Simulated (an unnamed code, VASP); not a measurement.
Two plane-wave programs on NiPdC6N6

```
Ni Pd C N
1.0
     0.00000    5.20104    5.20104
     5.20104    0.00000    5.20104
     5.20104    5.20104    0.00000
Ni Pd C N
1 1 6 6
Direct
  0.50000 0.50000 0.50000
  0.00000 0.00000 0.00000
  0.80682 0.19318 0.19318
  0.19318 0.80682 0.19318
  0.19318 0.19318 0.80682
  0.19318 0.80682 0.80682
  0.80682 0.19318 0.80682
  0.80682 0.80682 0.19318
  0.69542 0.30458 0.30458
  0.30458 0.69542 0.30458
  0.30458 0.30458 0.69542
  0.30458 0.69542 0.69542
  0.69542 0.30458 0.69542
  0.69542 0.69542 0.30458
```

Alike in both runs: functional PBE; k mesh 4 × 4 × 4; occupations gaussian, width 0.1 eV; collinear spin.

The unnamed code relaxed the structure, and its values are those at the end. VASP's run is a single point on that final structure, the one shown.

|  | VASP | unnamed code |
| --- | --- | --- |
| version | VASP 6.6.1 | unnamed code |
| potentials or method | VASP PAW PBE potentials, release 64 (Ni, Pd, C, N) | scalar-relativistic, plane waves, PAW |
| plane-wave cutoff (eV) | 520 | 420 |
| valence electrons in the cell | 74 | 90 |

|  | VASP | unnamed code | unnamed code less VASP |
| --- | --- | --- | --- |
| gap on the k mesh at the Fermi level (eV) | 1.68 | 1.71 | +0.028 |
| least direct gap on the mesh (eV) | 1.76 | 1.79 | +0.027 |
| pressure (GPa) | 0.8 | 0.4 | -0.38 |
| rms of the force components (eV/Å) | 0.231 | 0.013 | -0.2184 |
| net moment per atom (μB) | 0.14 | 0.14 | 0.000 |
| size of the moment on the site where the two differ most (μB) | 0.06 | 0.03 | -0.027 |

Site moments also hang on the region over which each program counts them. One of these differences is far larger than is usual between the two programs; its cause wasn't traced. With one functional, cell and mesh, what is left measures potentials, basis and numerics. VASP's potentials hold 74 valence electrons a cell and the unnamed code's 90, so a difference there can come from the potentials and not from the codes.

Noted on VASP's run: the standard files for N, O and F lose accuracy on very short bonds.

Run times:

- unnamed code: 81 s of wall time on 1 thread of an Intel Xeon Platinum 8259CL (Skylake/Cascade Lake), started by `dft run input.yaml --threads 1 --pin off --max-ram 2560MiB --backend cpu --events-out ev --progress --plain --runs-dir out`.

Each time is that of a single run on a shared host, so it is rough. The unnamed code's time covers its whole relaxation, of 4 steps. The unnamed code was a development build.
